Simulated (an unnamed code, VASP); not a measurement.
**Two plane-wave programs on N**

```
N
1.0
    15.00000    0.00000    0.00000
     0.00000   15.50000    0.00000
     0.00000    0.00000   16.00000
N
1
Direct
  0.50000 0.50000 0.50000
```

Alike in both runs: task single point; functional PBEsol; k mesh 1 × 1 × 1; occupations gaussian, width 0.005 eV; collinear spin.

|  | VASP | unnamed code |
| --- | --- | --- |
| version | VASP 6.6.1 | unnamed code |
| potentials or method | VASP PAW PBE potentials, release 64 (N) | scalar-relativistic, plane waves, PAW |
| plane-wave cutoff (eV) | 520 | 420 |
| valence electrons in the cell | 5 | 5 |

```csv
,VASP,unnamed code,unnamed code less VASP
gap on the k mesh at the Fermi level (eV),4.25,4.25,0.000
net moment per atom (μB),3.00,3.00,0.000
size of the moment on the site where the two differ most (μB),1.94,3.00,+1.059
```

VASP's potentials were made for PBE, not for PBEsol. Site moments also hang on the region over which each program counts them.
